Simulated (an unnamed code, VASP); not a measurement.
**One calculation of CuO, two programs**

INCAR

```
SYSTEM = CuO
PREC = Accurate
ENCUT = 820
EDIFF = 1E-6
ISMEAR = 0
SIGMA = 0.05
LREAL = .False.
LASPH = .True.
NELM = 200
ALGO = Normal
ISIF = 2
LWAVE = .False.
LCHARG = .False.
ISPIN = 2
MAGMOM = 0 0 0 0
LORBIT = 11
LMAXMIX = 4
GGA = PS
NBANDS = 37
GGA_COMPAT = .False.
```

KPOINTS

```
regular mesh
0
Gamma
  7 7 4
  0 0 0
```

File POSCAR:

```
CuO
1.0
    2.3446497600     -1.7133998200      0.0000000000
    2.3446497600      1.7133998200      0.0000000000
   -0.8605499100      0.0000000000      5.0594394800
Cu O
2 2
Direct
    0.0032000000      0.4968000000      0.0000000000
    0.4968000000      0.0032000000      0.5000000000
    0.5714000000      0.4056000000      0.2537000000
    0.4056000000      0.5714000000      0.7537000000
```

Input for the unnamed code:

```yaml
crystal:
  lattice:
    - [2.34464976, -1.71339982, 0.0]
    - [2.34464976, 1.71339982, 0.0]
    - [-0.86054991, 0.0, 5.05943948]
  atoms:
    - { symbol: Cu, position: [0.0032, 0.4968, 0.0], spin: 1.0 }
    - { symbol: Cu, position: [0.4968, 0.0032, 0.5], spin: 1.0 }
    - { symbol: O, position: [0.5714, 0.4056, 0.2537] }
    - { symbol: O, position: [0.4056, 0.5714, 0.7537] }
basis:
  ecutwfc: 420
  ecutrho_ratio: 4
kpoints:
  mp_grid: { grid: [7, 7, 4] }
hamiltonian:
  xc: pbesol
  hubbard:
    sites:
      - { site: 0, l: d, u_eff: 0.0, starting_ns: [{ spin: up, occupation_matrix: s0up }, { spin: down, occupation_matrix: s0down }] }
      - { site: 1, l: d, u_eff: 0.0, starting_ns: [{ spin: up, occupation_matrix: s1up }, { spin: down, occupation_matrix: s1down }] }
    occupation_matrices:
      s0up:
        matrix:
          - [0.97, 0.0, 0.0, 0.0, 0.0]
          - [0.0, 0.97, 0.0, 0.0, 0.0]
          - [0.0, 0.0, 0.97, 0.0, 0.0]
          - [0.0, 0.0, 0.0, 0.97, 0.0]
          - [0.0, 0.0, 0.0, 0.0, 0.97]
      s0down:
        matrix:
          - [0.97, 0.0, 0.0, 0.0, 0.0]
          - [0.0, 0.02, 0.0, 0.0, 0.0]
          - [0.0, 0.0, 0.97, 0.0, 0.0]
          - [0.0, 0.0, 0.0, 0.97, 0.0]
          - [0.0, 0.0, 0.0, 0.0, 0.97]
      s1up:
        matrix:
          - [0.97, 0.0, 0.0, 0.0, 0.0]
          - [0.0, 0.97, 0.0, 0.0, 0.0]
          - [0.0, 0.0, 0.97, 0.0, 0.0]
          - [0.0, 0.0, 0.0, 0.97, 0.0]
          - [0.0, 0.0, 0.0, 0.0, 0.97]
      s1down:
        matrix:
          - [0.97, 0.0, 0.0, 0.0, 0.0]
          - [0.0, 0.97, 0.0, 0.0, 0.0]
          - [0.0, 0.0, 0.97, 0.0, 0.0]
          - [0.0, 0.0, 0.0, 0.97, 0.0]
          - [0.0, 0.0, 0.0, 0.0, 0.02]
    ns_hold: { iters: 12 }
scf:
  occupations: { method: gaussian, width: 0.05 }
  lower_state_search: "off"
  max_iter: 150
output:
  forces: true
  stress: true
  eigenvalues: true
  populations: true
  hubbard: { sites: [{ site: 0, l: d }, { site: 1, l: d }] }
magnetization:
  spin_polarized: true
```

Alike in both runs: task single point; functional PBEsol; k mesh 7 × 7 × 4; occupations gaussian, width 0.05 eV; collinear spin.

|  | VASP | unnamed code |
| --- | --- | --- |
| version | VASP 6.6.1 | unnamed code |
| potentials or method | VASP PAW PBE potentials, release 64 (Cu_sv_GW, O) | scalar-relativistic, plane waves, PAW |
| plane-wave cutoff (eV) | 820 | 420 |
| valence electrons in the cell | 50 | 50 |

|  | VASP | unnamed code | unnamed code less VASP |
| --- | --- | --- | --- |
| gap on the k mesh at the Fermi level (eV) | none | none | - |
| pressure (GPa) | -3.1 | -2.7 | +0.45 |
| traceless stress, the component that is largest in VASP (GPa) | 2.23 | 2.28 | +0.043 |
| rms of the force components (eV/Å) | 0.427 | 0.424 | -0.0033 |

VASP's potentials were made for PBE, not for PBEsol. Atom by atom the forces differ by 0.006 eV/Å (rms over components). A gap of «none» marks a metal or a gap that the smearing closes. The functional is the same, so the differences come from potentials, cutoffs and numerics. The unnamed code's warnings: seeded moment not kept, specified occupation not kept, symmetry narrowed by occupation matrices.

Run times:

|  | unnamed code | VASP |
| --- | --- | --- |
| wall time | 47 s | not given |
| run on | 2 threads | 1 core |
| processor | Intel Xeon Platinum 8488C (Sapphire Rapids) | Intel Xeon Platinum 8375C (Ice Lake) |
| launch command | `dft run input.yaml --threads 2 --pin off --max-ram 3072MiB --backend cpu --events-out ev --progress --plain --runs-dir out` | `mpirun -np 1 vasp_std > vasp.out` |

Each time is that of a single run on a shared host, so it is rough. A run may also have computed things that aren't shown. The unnamed code was a development build.
